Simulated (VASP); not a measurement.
# Nb3B5 (P-43m) in VASP: single point with PBE

Aim: the single point of Nb3B5 with PBE.

All numbers are computed with VASP 6.6.1; they aren't measurements. Logs are shortened: lines on timing, memory, paths and dates and some standing lists are left out, and cuts for length are marked.

## 1. The cell of the first run

The structure is cubic, space group P-43m (No. 215). Conventional cell: a = 4.783 Å, b = 4.783 Å, c = 4.783 Å, α = 90.00°, β = 90.00°, γ = 90.00°. Nb (site symmetry -42m) has 4 B at 2.19 Å within 2.9 Å. B (site symmetry 3m) has 1 B at 1.76 Å and 3 Nb at 2.19 Å within 2.3 Å. Within 2.3 Å of B (site symmetry -43m) lie 4 B at 1.76 Å.

The cell was generated, and may not be a known phase.

## 2. Single point, PBE

INCAR reads:

```
SYSTEM = Nb3B5
PREC = Accurate
ENCUT = 500
EDIFF = 1E-6
ISMEAR = 0
SIGMA = 0.2
LREAL = .False.
LASPH = .True.
NELM = 120
ALGO = Normal
ISIF = 2
LWAVE = .False.
LCHARG = .False.
GGA = PE
NBANDS = 37
GGA_COMPAT = .False.
```

KPOINTS reads:

```
regular mesh
0
Gamma
  4 4 4
  0 0 0
```

POSCAR reads:

```
Nb3B5
1.0
    4.7826358998      0.0000000000      0.0000000000
    0.0000000000      4.7826358998      0.0000000000
    0.0000000000      0.0000000000      4.7826358998
Nb B
3 5
Direct
    0.5000000000      0.0000000000      0.0000000000
    0.0000000000      0.5000000000      0.0000000000
    0.0000000000      0.0000000000      0.5000000000
    0.7124068303      0.7124068303      0.7124068303
    0.2875931697      0.2875931697      0.7124068303
    0.2875931697      0.7124068303      0.2875931697
    0.7124068303      0.2875931697      0.2875931697
    0.5000000000      0.5000000000      0.5000000000
```

Potentials or basis: VASP PAW PBE potentials, release 64 (Nb_sv, B).

On the command line:

```bash
$ cat potpaw_PBE.64/Nb_sv/POTCAR potpaw_PBE.64/B/POTCAR > POTCAR
$ mpirun -np 1 vasp_std > vasp.out
```

OUTCAR:

```text
SYSTEM = Nb3B5
   PREC = Accurate
   ENCUT = 500
   EDIFF = 1E-6
   ISMEAR = 0
   LREAL = .False.
   LASPH = .True.
   NELM = 120
   ISIF = 2
   GGA = PE

 ion  position               nearest neighbor table
   1  0.500  0.000  0.000-   4 2.19   5 2.19   6 2.19   7 2.19
   2  0.000  0.500  0.000-   4 2.19   5 2.19   6 2.19   7 2.19
   3  0.000  0.000  0.500-   4 2.19   5 2.19   6 2.19   7 2.19
   4  0.712  0.712  0.712-   8 1.76   2 2.19   3 2.19   1 2.19
   5  0.288  0.288  0.712-   8 1.76   2 2.19   3 2.19   1 2.19
   6  0.288  0.712  0.288-   8 1.76   2 2.19   3 2.19   1 2.19
   7  0.712  0.288  0.288-   8 1.76   2 2.19   3 2.19   1 2.19
   8  0.500  0.500  0.500-   4 1.76   5 1.76   6 1.76   7 1.76

  LATTYP: Found a simple cubic cell.
 ALAT       =     4.7826358998

  Lattice vectors:

 A1 = (   4.7826358998,   0.0000000000,   0.0000000000)
 A2 = (   0.0000000000,   4.7826358998,   0.0000000000)
 A3 = (   0.0000000000,   0.0000000000,   4.7826358998)

Analysis of symmetry for initial positions (statically):
=====================================================================
 Subroutine PRICEL returns:
 Original cell was already a primitive cell.

 Routine SETGRP: Setting up the symmetry group for a
 simple cubic supercell.

 Subroutine GETGRP returns: Found 24 space group operations
 (whereof 24 operations were pure point group operations)
 out of a pool of 48 trial point group operations.

The static configuration has the point symmetry T_d .

Analysis of symmetry for dynamics (positions and initial velocities):
=====================================================================
 Subroutine PRICEL returns:
 Original cell was already a primitive cell.

 Routine SETGRP: Setting up the symmetry group for a
 simple cubic supercell.

 Subroutine GETGRP returns: Found 24 space group operations
 (whereof 24 operations were pure point group operations)
 out of a pool of 48 trial point group operations.

The dynamic configuration has the point symmetry T_d .

 Subroutine INISYM returns: Found 24 space group operations
 (whereof 24 operations are pure point group operations),
 and found     1 'primitive' translations

----------------------------------------------------------------------------------------

                                     Primitive cell

  volume of cell :     109.3961

  direct lattice vectors                    reciprocal lattice vectors
     4.782635900  0.000000000  0.000000000     0.209089720  0.000000000  0.000000000
     0.000000000  4.782635900  0.000000000     0.000000000  0.209089720  0.000000000
     0.000000000  0.000000000  4.782635900     0.000000000  0.000000000  0.209089720

  length of vectors
     4.782635900  4.782635900  4.782635900     0.209089720  0.209089720  0.209089720

  position of ions in fractional coordinates (direct lattice)
     0.500000000  0.000000000  0.000000000
     0.000000000  0.500000000  0.000000000
     0.000000000  0.000000000  0.500000000
     0.712406830  0.712406830  0.712406830
     0.287593170  0.287593170  0.712406830
     0.287593170  0.712406830  0.287593170
     0.712406830  0.287593170  0.287593170
     0.500000000  0.500000000  0.500000000

  ion indices of the primitive-cell ions
   primitive index   ion index
                 1           1
                 2           2
                 3           3
                 4           4
                 5           5
                 6           6
                 7           7
                 8           8

----------------------------------------------------------------------------------------

 KPOINTS: regular mesh

Automatic generation of k-mesh.
 Grid dimensions read from file:
 generate k-points for:    4    4    4

 Generating k-lattice:

  Cartesian coordinates                     Fractional coordinates (reciprocal lattice)
     0.052272430  0.000000000  0.000000000     0.250000000  0.000000000  0.000000000
     0.000000000  0.052272430  0.000000000     0.000000000  0.250000000  0.000000000
     0.000000000  0.000000000  0.052272430     0.000000000  0.000000000  0.250000000

  Length of vectors
     0.052272430  0.052272430  0.052272430

  Shift w.r.t. Gamma in fractional coordinates (k-lattice)
     0.000000000  0.000000000  0.000000000

 Subroutine IBZKPT returns following result:
 ===========================================

 Found     10 irreducible k-points:

 Following reciprocal coordinates:
            Coordinates               Weight
  0.000000  0.000000  0.000000      1.000000
  0.250000  0.000000  0.000000      6.000000
  0.500000  0.000000  0.000000      3.000000
  0.250000  0.250000  0.000000     12.000000
  0.500000  0.250000  0.000000     12.000000
  0.500000  0.500000  0.000000      3.000000
  0.250000  0.250000  0.250000      8.000000
  0.500000  0.250000  0.250000     12.000000
  0.500000  0.500000  0.250000      6.000000
  0.500000  0.500000  0.500000      1.000000
   k-points           NKPTS =     10   k-points in BZ     NKDIM =     10   number of bands    NBANDS=     37
   number of dos      NEDOS =    301   number of ions     NIONS =      8
   total plane-waves  NPLWV =  46656
   dimension x,y,z NGX =    36 NGY =   36 NGZ =   36
   dimension x,y,z NGXF=    72 NGYF=   72 NGZF=   72
   ions per type =               3   5
   NGX,Y,Z   is equivalent  to a cutoff of  12.51, 12.51, 12.51 a.u.
   NGXF,Y,Z  is equivalent  to a cutoff of  25.03, 25.03, 25.03 a.u.
 SYSTEM =  Nb3B5
   PREC   = accura    normal or accurate (medium, high low for compatibility)
   ISTART =      0    job   : 0-new  1-cont  2-samecut
   ICHARG =      2    charge: 1-file 2-atom 10-const
   ISPIN  =      1    spin polarized calculation?
   LNONCOLLINEAR =      F non collinear calculations
   LSORBIT =      F    spin-orbit coupling
   LASPH  =      T    aspherical Exc in radial PAW
   ENCUT  =  500.0 eV  36.75 Ry    6.06 a.u.   8.72  8.72  8.72*2*pi/ulx,y,z
   NELM   =    120;   NELMIN=  2; NELMDL= -5     # of ELM steps
   EDIFF  = 0.1E-05   stopping-criterion for ELM
   LREAL  =      F    real-space projection
   EDIFFG = 0.1E-04   stopping-criterion for IOM
   NSW    =      0    number of steps for IOM
   IBRION =     -1    ionic relax: 0-MD 1-quasi-New 2-CG
   NFREE  =      0    steps in history (QN), initial steepest desc. (CG)
   ISIF   =      2    stress and relaxation
   ISYM   =      2    0-nonsym 1-usesym 2-fastsym
   POTIM  = 0.5000    time-step for ionic-motion
   TEBEG  =    0.0;   TEEND  =   0.0 temperature during run
   PSTRESS=    0.0 pullay stress
   NELECT =      54.0000    total number of electrons
   NUPDOWN=      -1.0000    fix difference up-down
   EMIN   =  10.00;   EMAX   =-10.00  energy-range for DOS
   EFERMI =   0.00;   METHOD = LEGACY
   ISMEAR =     0;   SIGMA  =   0.20  broadening in eV -4-tet -1-fermi 0-gaus
   EFERMI_NEDOS =   21; number of points for ismear=-14 and -15
   IALGO  =     38    algorithm
   IMIX   =      4    mixing-type and parameters
     AMIX     =   0.40;   BMIX     =  1.00
     AMIX_MAG =   1.60;   BMIX_MAG =  1.00
  volume/ion in A,a.u.               =      13.67        92.28
  Fermi-wavevector in a.u.,A,eV,Ry     =   1.293815  2.444955 22.775562  1.673957
  Thomas-Fermi vector in A             =   2.425437
   LORBIT       =      0    0 simple, 1 ext, 2 COOP (PROOUT), +10 PAW based schemes
   GGA     = PE    functional components
   LHFCALC =     F    Hartree Fock is set to
   AEXX    =    0.0000 exact exchange contribution
   IVDW    =     0    specifies the selected vdW correction
   LEPSILON=     F    determine dielectric tensor
   LRPA    =     F    only Hartree local field effects (RPA)
 non-spin polarized calculation
 Gauss-broadening in eV      SIGMA  =   0.20
  energy-cutoff  :      500.00
  volume of cell :      109.40
 maximum number of plane-waves:      2801
 NGX is ok and might be reduce to    36

 number of electron      54.0000002 magnetization

 Free energy of the ion-electron system (eV)
  ---------------------------------------------------
  ext. energy  EPLUGINS =         0.00000000
  ---------------------------------------------------
  free energy    TOTEN  =       -57.24592026 eV

  energy without entropy =      -57.10072777  energy(sigma->0) =      -57.17332402

 E-fermi :   6.7183     XC(G=0): -11.1285

 val. band max:        6.6538735050   @ k =   0.5000   0.5000   0.0000
 cond. band min:       6.7384471571   @ k =   0.2500   0.2500   0.2500
 fundamental gap:      0.0845736522
 Fermi energy:         6.7183461132

 k-point     1 :       0.0000    0.0000    0.0000
  band No.  band energies     occupation
      1     -47.7291      2.00000
      2     -47.6857      2.00000
      3     -47.6857      2.00000
      4     -23.9923      2.00000
      5     -23.9923      2.00000
      6     -23.9923      2.00000
[... 29 lines left out ...]
     36      11.1428      0.00000
     37      11.1450      0.00000

 k-point     2 :       0.2500    0.0000    0.0000
  band No.  band energies     occupation
      1     -47.7236      2.00000
      2     -47.6912      2.00000
      3     -47.6857      2.00000
      4     -23.9725      2.00000
      5     -23.9725      2.00000
      6     -23.9559      2.00000
[... 29 lines left out ...]
     36      11.2131      0.00000
     37      11.8393      0.00000

 k-point     3 :       0.5000    0.0000    0.0000
  band No.  band energies     occupation
      1     -47.7146      2.00000
      2     -47.7002      2.00000
      3     -47.6856      2.00000
      4     -23.9479      2.00000
      5     -23.9479      2.00000
      6     -23.8875      2.00000
[... 29 lines left out ...]
     36      11.3118      0.00000
     37      11.4927      0.00000

 k-point     4 :       0.2500    0.2500    0.0000
  band No.  band energies     occupation
      1     -47.7187      2.00000
      2     -47.6929      2.00000
      3     -47.6888      2.00000
      4     -23.9902      2.00000
      5     -23.9515      2.00000
      6     -23.8992      2.00000
[... 29 lines left out ...]
     36      11.1237      0.00000
     37      11.5059      0.00000

 k-point     5 :       0.5000    0.2500    0.0000
  band No.  band energies     occupation
      1     -47.7103      2.00000
      2     -47.7001      2.00000
      3     -47.6899      2.00000
      4     -23.9818      2.00000
      5     -23.9259      2.00000
      6     -23.8831      2.00000
[... 29 lines left out ...]
     36      11.0552      0.00000
     37      11.4288      0.00000

 k-point     6 :       0.5000    0.5000    0.0000
  band No.  band energies     occupation
      1     -47.7001      2.00000
      2     -47.7001      2.00000
      3     -47.7001      2.00000
      4     -24.0020      2.00000
      5     -23.9255      2.00000
      6     -23.8794      2.00000
[... 29 lines left out ...]
     36      10.9587      0.00000
     37      10.9641      0.00000

 k-point     7 :       0.2500    0.2500    0.2500
  band No.  band energies     occupation
      1     -47.7146      2.00000
      2     -47.6929      2.00000
      3     -47.6929      2.00000
      4     -24.0295      2.00000
      5     -23.8929      2.00000
      6     -23.8929      2.00000
[... 29 lines left out ...]
     36      10.9060      0.00000
     37      10.9060      0.00000

 k-point     8 :       0.5000    0.2500    0.2500
  band No.  band energies     occupation
      1     -47.7073      2.00000
      2     -47.7001      2.00000
      3     -47.6928      2.00000
      4     -24.0411      2.00000
      5     -23.8911      2.00000
      6     -23.8830      2.00000
[... 29 lines left out ...]
     36      11.2345      0.00000
     37      11.3290      0.00000

 k-point     9 :       0.5000    0.5000    0.2500
  band No.  band energies     occupation
      1     -47.7000      2.00000
      2     -47.7000      2.00000
      3     -47.7000      2.00000
      4     -24.0716      2.00000
      5     -23.9211      2.00000
      6     -23.8849      2.00000
[... 29 lines left out ...]
     36      11.2747      0.00000
     37      11.2875      0.00000

 k-point    10 :       0.5000    0.5000    0.5000
  band No.  band energies     occupation
      1     -47.7000      2.00000
      2     -47.7000      2.00000
      3     -47.7000      2.00000
      4     -24.1146      2.00000
      5     -23.9203      2.00000
      6     -23.9203      2.00000
[... 29 lines left out ...]
     36      10.9973      0.00000
     37      10.9973      0.00000

------------------------ aborting loop because EDIFF is reached ----------------------------------------

  FORCE on cell =-STRESS in cart. coord.  units (eV):
  Direction    XX          YY          ZZ          XY          YZ          ZX
  --------------------------------------------------------------------------------------
  -------------------------------------------------------------------------------------
  Total        0.0881308      0.0881308      0.0881308     -0.0000000     -0.0000000     -0.0000000
  in kB        1.2907327      1.2907327      1.2907327     -0.0000000     -0.0000000     -0.0000000
  external PRESSURE =       1.2907327 kB  Pullay stress =       0.0000000 kB

 VOLUME and BASIS-vectors are now :
 -----------------------------------------------------------------------------
  energy-cutoff  :      500.00
  volume of cell :      109.40
      direct lattice vectors                 reciprocal lattice vectors
     4.782635900  0.000000000  0.000000000     0.209089720  0.000000000  0.000000000
     0.000000000  4.782635900  0.000000000     0.000000000  0.209089720  0.000000000
     0.000000000  0.000000000  4.782635900     0.000000000  0.000000000  0.209089720

 POSITION                                       TOTAL-FORCE (eV/Angst)
 -----------------------------------------------------------------------------------
      2.39132      0.00000      0.00000        -0.000000      0.000000      0.000000
      0.00000      2.39132      0.00000        -0.000000      0.000000      0.000000
      0.00000      0.00000      2.39132        -0.000000      0.000000      0.000000
      3.40718      3.40718      3.40718        -0.011721     -0.011721     -0.011721
      1.37545      1.37545      3.40718         0.011721      0.011721     -0.011721
      1.37545      3.40718      1.37545         0.011721     -0.011721      0.011721
      3.40718      1.37545      1.37545        -0.011721      0.011721      0.011721
      2.39132      2.39132      2.39132        -0.000000      0.000000      0.000000
 -----------------------------------------------------------------------------------
    total drift:                                0.000000      0.000000      0.000000

  FREE ENERGIE OF THE ION-ELECTRON SYSTEM (eV)
  ---------------------------------------------------
  free  energy   TOTEN  =       -57.2459202637 eV

  energy  without entropy=      -57.1007277695  energy(sigma->0) =      -57.17332402
```

Run time: 41 s. Hardware: 1 thread of Intel Xeon 8481C, shared host; peak memory 0.21 GiB.

Results:

- Free energy: -57.2459 eV
- Pressure: 0.1 GPa
- Largest force: 0.020 eV/Å
- Band gap on the k mesh: zero (bands 27 and 28 overlap by 2.02 eV)

Forces in eV/Å, atoms in the order of the input:
```
Nb   0.000  0.000  0.000
Nb   0.000  0.000  0.000
Nb   0.000  0.000  0.000
B   -0.012 -0.012 -0.012
B    0.012  0.012 -0.012
B    0.012 -0.012  0.012
B   -0.012  0.012  0.012
B    0.000  0.000  0.000
```

The gap in the log of VASP goes by the Fermi energy; the results here count the filled bands.